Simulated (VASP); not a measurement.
# SnSe (Pnma) in VASP: single point with PBE

Aim: the single point of SnSe with PBE.

All numbers are computed with VASP 6.6.1; they aren't measurements. Logs are shortened: lines on timing, memory, paths and dates and some standing lists are left out, and cuts for length are marked.

## (1) The cell of the first run

The structure is orthorhombic, space group Pnma (No. 62). The conventional cell has a = 11.323 Å, b = 4.131 Å, c = 4.234 Å, α = 90.00°, β = 90.00°, γ = 90.00°. Within 3.6 Å of Sn (site symmetry m) lie 6 Se at 2.74 to 3.42 Å and 2 Sn at 3.41 Å. Se (site symmetry m) has 6 Sn at 2.74 to 3.42 Å within 3.6 Å.

## (2) Single point, PBE

INCAR reads:

```
SYSTEM = SnSe
PREC = Accurate
ENCUT = 500
EDIFF = 1E-6
ISMEAR = -1
SIGMA = 0.1
LREAL = .FALSE.
LASPH = .TRUE.
NELM = 120
ALGO = Normal
ISIF = 2
LWAVE = .FALSE.
LCHARG = .FALSE.
GGA = PE
NBANDS = 50
GGA_COMPAT = .FALSE.
```

KPOINTS reads:

```
regular mesh
0
G
  2 6 6
  0 0 0
```

POSCAR reads:

```
SnSe
1.0
   11.3231736385      0.0000000000      0.0000000000
    0.0000000000      4.1313427466      0.0000000000
    0.0000000000      0.0000000000      4.2337010064
Sn Se
4 4
Direct
    0.1174935924      0.2500000000      0.0651095198
    0.3825064076      0.7500000000      0.5651095198
    0.6174935924      0.2500000000      0.4348904802
    0.8825064076      0.7500000000      0.9348904802
    0.3588663688      0.2500000000      0.0167988474
    0.1411336312      0.7500000000      0.5167988474
    0.8588663688      0.2500000000      0.4832011526
    0.6411336312      0.7500000000      0.9832011526
```

Potentials or basis: VASP PAW PBE potentials, release 64 (Sn_d, Se).

Launch:

```bash
$ cat potpaw_PBE.64/Sn_d/POTCAR potpaw_PBE.64/Se/POTCAR > POTCAR
$ mpirun -np 1 vasp_std > vasp.out
```

OUTCAR:

```text
SYSTEM = SnSe
   PREC = Accurate
   ENCUT = 500
   EDIFF = 1E-6
   ISMEAR = -1
   LREAL = .FALSE.
   LASPH = .TRUE.
   NELM = 120
   ISIF = 2
   GGA = PE

 ion  position               nearest neighbor table
   1  0.117  0.250  0.065-   5 2.74   6 2.83   6 2.83   6 3.12   6 3.12   4 3.41   4 3.41
   2  0.383  0.750  0.565-   6 2.74   5 2.83   5 2.83   5 3.12   5 3.12   3 3.41   3 3.41
   3  0.617  0.250  0.435-   7 2.74   8 2.83   8 2.83   8 3.12   8 3.12   2 3.41   2 3.41
   4  0.883  0.750  0.935-   8 2.74   7 2.83   7 2.83   7 3.12   7 3.12   1 3.41   1 3.41
   5  0.359  0.250  0.017-   1 2.74   2 2.83   2 2.83   2 3.12   2 3.12
   6  0.141  0.750  0.517-   2 2.74   1 2.83   1 2.83   1 3.12   1 3.12
   7  0.859  0.250  0.483-   3 2.74   4 2.83   4 2.83   4 3.12   4 3.12
   8  0.641  0.750  0.983-   4 2.74   3 2.83   3 2.83   3 3.12   3 3.12

  LATTYP: Found a simple orthorhombic cell.
 ALAT       =     4.1313427466
 B/A-ratio  =     1.0247760271
 C/A-ratio  =     2.7407974436

  Lattice vectors:

 A1 = (   0.0000000000,   4.1313427466,   0.0000000000)
 A2 = (   0.0000000000,   0.0000000000,   4.2337010064)
 A3 = (  11.3231736385,   0.0000000000,   0.0000000000)

Analysis of symmetry for initial positions (statically):
=====================================================================
 Subroutine PRICEL returns:
 Original cell was already a primitive cell.

 Routine SETGRP: Setting up the symmetry group for a
 simple orthorhombic supercell.

 Subroutine GETGRP returns: Found  8 space group operations
 (whereof  2 operations were pure point group operations)
 out of a pool of  8 trial point group operations.

The static configuration has the point symmetry S_2 .
 The point group associated with its full space group is D_2h.

Analysis of symmetry for dynamics (positions and initial velocities):
=====================================================================
 Subroutine PRICEL returns:
 Original cell was already a primitive cell.

 Routine SETGRP: Setting up the symmetry group for a
 simple orthorhombic supercell.

 Subroutine GETGRP returns: Found  8 space group operations
 (whereof  2 operations were pure point group operations)
 out of a pool of  8 trial point group operations.

The dynamic configuration has the point symmetry S_2 .
 The point group associated with its full space group is D_2h.

 Subroutine INISYM returns: Found  8 space group operations
 (whereof  2 operations are pure point group operations),
 and found     1 'primitive' translations

----------------------------------------------------------------------------------------

                                     Primitive cell

  volume of cell :     198.0522

  direct lattice vectors                    reciprocal lattice vectors
    11.323173639  0.000000000  0.000000000     0.088314463  0.000000000  0.000000000
     0.000000000  4.131342747  0.000000000     0.000000000  0.242052055  0.000000000
     0.000000000  0.000000000  4.233701006     0.000000000  0.000000000  0.236199958

  length of vectors
    11.323173639  4.131342747  4.233701006     0.088314463  0.242052055  0.236199958

  position of ions in fractional coordinates (direct lattice)
     0.117493592  0.250000000  0.065109520
     0.382506408  0.750000000  0.565109520
     0.617493592  0.250000000  0.434890480
     0.882506408  0.750000000  0.934890480
     0.358866369  0.250000000  0.016798847
     0.141133631  0.750000000  0.516798847
     0.858866369  0.250000000  0.483201153
     0.641133631  0.750000000  0.983201153

  ion indices of the primitive-cell ions
   primitive index   ion index
                 1           1
                 2           2
                 3           3
                 4           4
                 5           5
                 6           6
                 7           7
                 8           8

----------------------------------------------------------------------------------------

 KPOINTS: regular mesh

Automatic generation of k-mesh.
 Grid dimensions read from file:
 generate k-points for:    2    6    6

 Generating k-lattice:

  Cartesian coordinates                     Fractional coordinates (reciprocal lattice)
     0.044157232  0.000000000  0.000000000     0.500000000  0.000000000  0.000000000
     0.000000000  0.040342009  0.000000000     0.000000000  0.166666667  0.000000000
     0.000000000  0.000000000  0.039366660     0.000000000  0.000000000  0.166666667

  Length of vectors
     0.044157232  0.040342009  0.039366660

  Shift w.r.t. Gamma in fractional coordinates (k-lattice)
     0.000000000  0.000000000  0.000000000

 Subroutine IBZKPT returns following result:
 ===========================================

 Found     32 irreducible k-points:

 Following reciprocal coordinates:
            Coordinates               Weight
  0.000000  0.000000  0.000000      1.000000
  0.500000  0.000000  0.000000      1.000000
  0.000000  0.166667  0.000000      2.000000
  0.500000  0.166667  0.000000      2.000000
  0.000000  0.333333  0.000000      2.000000
  0.500000  0.333333  0.000000      2.000000
[... 16 lines left out ...]
  0.000000  0.500000  0.333333      2.000000
  0.500000  0.500000  0.333333      2.000000
 [... further k-points ...]
   k-points           NKPTS =     32   k-points in BZ     NKDIM =     32   number of bands    NBANDS=     50
   number of dos      NEDOS =    301   number of ions     NIONS =      8
   total plane-waves  NPLWV =  80640
   dimension x,y,z NGX =    84 NGY =   30 NGZ =   32
   dimension x,y,z NGXF=   168 NGYF=   60 NGZF=   64
   ions per type =               4   4
   NGX,Y,Z   is equivalent  to a cutoff of  12.33, 12.07, 12.57 a.u.
   NGXF,Y,Z  is equivalent  to a cutoff of  24.67, 24.14, 25.13 a.u.
 SYSTEM =  SnSe
   PREC   = accura    normal or accurate (medium, high low for compatibility)
   ISTART =      0    job   : 0-new  1-cont  2-samecut
   ICHARG =      2    charge: 1-file 2-atom 10-const
   ISPIN  =      1    spin polarized calculation?
   LNONCOLLINEAR =      F non collinear calculations
   LSORBIT =      F    spin-orbit coupling
   LASPH  =      T    aspherical Exc in radial PAW
   ENCUT  =  500.0 eV  36.75 Ry    6.06 a.u.  20.64  7.53  7.72*2*pi/ulx,y,z
   NELM   =    120;   NELMIN=  2; NELMDL= -5     # of ELM steps
   EDIFF  = 0.1E-05   stopping-criterion for ELM
   LREAL  =      F    real-space projection
   EDIFFG = 0.1E-04   stopping-criterion for IOM
   NSW    =      0    number of steps for IOM
   IBRION =     -1    ionic relax: 0-MD 1-quasi-New 2-CG
   NFREE  =      0    steps in history (QN), initial steepest desc. (CG)
   ISIF   =      2    stress and relaxation
   ISYM   =      2    0-nonsym 1-usesym 2-fastsym
   POTIM  = 0.5000    time-step for ionic-motion
   TEBEG  =    0.0;   TEEND  =   0.0 temperature during run
   PSTRESS=    0.0 pullay stress
   NELECT =      80.0000    total number of electrons
   NUPDOWN=      -1.0000    fix difference up-down
   EMIN   =  10.00;   EMAX   =-10.00  energy-range for DOS
   EFERMI =   0.00;   METHOD = LEGACY
   ISMEAR =    -1;   SIGMA  =   0.10  broadening in eV -4-tet -1-fermi 0-gaus
   EFERMI_NEDOS =   21; number of points for ismear=-14 and -15
   IALGO  =     38    algorithm
   IMIX   =      4    mixing-type and parameters
     AMIX     =   0.40;   BMIX     =  1.00
     AMIX_MAG =   1.60;   BMIX_MAG =  1.00
  volume/ion in A,a.u.               =      24.76       167.07
  Fermi-wavevector in a.u.,A,eV,Ry     =   1.210166  2.286882 19.925758  1.464502
  Thomas-Fermi vector in A             =   2.345721
   LORBIT       =      0    0 simple, 1 ext, 2 COOP (PROOUT), +10 PAW based schemes
   GGA     = PE    functional components
   LHFCALC =     F    Hartree Fock is set to
   AEXX    =    0.0000 exact exchange contribution
   IVDW    =     0    specifies the selected vdW correction
   LEPSILON=     F    determine dielectric tensor
   LRPA    =     F    only Hartree local field effects (RPA)
 non-spin polarized calculation
  energy-cutoff  :      500.00
  volume of cell :      198.05
 maximum number of plane-waves:      5056
 NGX is ok and might be reduce to    84

 number of electron      79.9999978 magnetization

 Free energy of the ion-electron system (eV)
  ---------------------------------------------------
  ext. energy  EPLUGINS =         0.00000000
  ---------------------------------------------------
  free energy    TOTEN  =       -32.47797558 eV

  energy without entropy =      -32.46278913  energy(sigma->0) =      -32.47038236

 E-fermi :   6.5395     XC(G=0): -10.0825

 val. band max:        6.3720259776   @ k =   0.0000   0.0000   0.3333
 cond. band min:       6.6451038639   @ k =   0.0000   0.0000   0.0000
 fundamental gap:      0.2730778863
 Fermi energy:         6.5395186323

 k-point     1 :       0.0000    0.0000    0.0000
  band No.  band energies     occupation
      1     -15.1161      2.00000
      2     -15.1070      2.00000
      3     -15.0999      2.00000
      4     -15.0995      2.00000
      5     -15.0974      2.00000
      6     -15.0937      2.00000
[... 42 lines left out ...]
     49      11.0891      0.00000
     50      11.4896      0.00000

 k-point     2 :       0.5000    0.0000    0.0000
  band No.  band energies     occupation
      1     -15.1094      2.00000
      2     -15.1094      2.00000
      3     -15.1034      2.00000
      4     -15.1034      2.00000
      5     -15.0930      2.00000
      6     -15.0930      2.00000
[... 42 lines left out ...]
     49      11.6485      0.00000
     50      11.6777      0.00000

 k-point     3 :       0.0000    0.1667    0.0000
  band No.  band energies     occupation
      1     -15.1076      2.00000
      2     -15.1046      2.00000
      3     -15.0984      2.00000
      4     -15.0979      2.00000
      5     -15.0958      2.00000
      6     -15.0947      2.00000
[... 1102 lines left out ...]
     49      11.3466      0.00000
     50      11.3466      0.00000

 k-point    24 :       0.5000    0.5000    0.3333
  band No.  band energies     occupation
      1     -15.1167      2.00000
      2     -15.1167      2.00000
      3     -15.1167      2.00000
      4     -15.1167      2.00000
      5     -15.0904      2.00000
      6     -15.0904      2.00000
[... 42 lines left out ...]
     49      12.3296      0.00000
     50      12.3296      0.00000

 [... further k-points ...]

------------------------ aborting loop because EDIFF is reached ----------------------------------------

  FORCE on cell =-STRESS in cart. coord.  units (eV):
  Direction    XX          YY          ZZ          XY          YZ          ZX
  --------------------------------------------------------------------------------------
  -------------------------------------------------------------------------------------
  Total        6.2622129      6.2470352      6.2172217      0.0000000     -0.0000000      0.0000000
  in kB       50.6592590     50.5364766     50.2952949      0.0000000     -0.0000000      0.0000000
  external PRESSURE =      50.4970102 kB  Pullay stress =       0.0000000 kB

 VOLUME and BASIS-vectors are now :
 -----------------------------------------------------------------------------
  energy-cutoff  :      500.00
  volume of cell :      198.05
      direct lattice vectors                 reciprocal lattice vectors
    11.323173639  0.000000000  0.000000000     0.088314463  0.000000000  0.000000000
     0.000000000  4.131342747  0.000000000     0.000000000  0.242052055  0.000000000
     0.000000000  0.000000000  4.233701006     0.000000000  0.000000000  0.236199958

 POSITION                                       TOTAL-FORCE (eV/Angst)
 -----------------------------------------------------------------------------------
      1.33040      1.03284      0.27565        -0.013945     -0.000000     -0.009491
      4.33119      3.09851      2.39250         0.013945     -0.000000     -0.009491
      6.99199      1.03284      1.84120        -0.013945      0.000000      0.009491
      9.99277      3.09851      3.95805         0.013945      0.000000      0.009491
      4.06351      1.03284      0.07112         0.003615     -0.000000      0.010174
      1.59808      3.09851      2.18797        -0.003615      0.000000      0.010174
      9.72509      1.03284      2.04573         0.003615     -0.000000     -0.010174
      7.25967      3.09851      4.16258        -0.003615      0.000000     -0.010174
 -----------------------------------------------------------------------------------
    total drift:                               -0.000000      0.000000     -0.000000

  FREE ENERGIE OF THE ION-ELECTRON SYSTEM (eV)
  ---------------------------------------------------
  free  energy   TOTEN  =       -32.4779755822 eV

  energy  without entropy=      -32.4627891341  energy(sigma->0) =      -32.47038236
```

Run time: 6 min. Hardware: 1 thread of Oxide Virtual Turin-like, shared host; peak memory 0.36 GiB.

Results:

| Item | Value |
| --- | --- |
| Free energy | -32.4780 eV |
| Pressure | 5.0 GPa |
| Largest force | 0.017 eV/Å |
| Band gap on the k mesh | 0.27 eV (least direct gap 0.45 eV) |

Forces in eV/Å, atoms in the order of the input:
```
Sn  -0.014  0.000 -0.009
Sn   0.014  0.000 -0.009
Sn  -0.014  0.000  0.009
Sn   0.014  0.000  0.009
Se   0.004  0.000  0.010
Se  -0.004  0.000  0.010
Se   0.004  0.000 -0.010
Se  -0.004  0.000 -0.010
```

Levels at points of the mesh, in eV from the valence-band top:
```
           k point  band 38  band 39  band 40  band 41  band 42  band 43
(0.00, 0.00, 0.00)    -1.56    -0.80    -0.68     0.27     3.20     3.25
(0.50, 0.00, 0.00)    -2.15    -0.69    -0.69     2.56     2.56     2.85
(0.00, 0.50, 0.00)    -1.11    -0.45    -0.45     0.78     0.78     1.43
(0.50, 0.50, 0.00)    -0.83    -0.83    -0.83     1.41     1.41     1.41
(0.00, 0.00, 0.50)    -0.81    -0.31    -0.31     1.07     1.07     1.20
(0.50, 0.00, 0.50)    -0.48    -0.19    -0.19     1.05     1.05     1.13
(0.00, 0.50, 0.50)    -2.47    -1.83    -1.83     2.62     2.62     2.94
(0.50, 0.50, 0.50)    -1.76    -1.76    -1.76     2.27     2.27     2.27
```

Caveat: the cell stands under pressure; semilocal functionals underestimate gaps, and a narrow one can read as zero; spin-orbit coupling is left out, which moves the levels of the heavy elements.
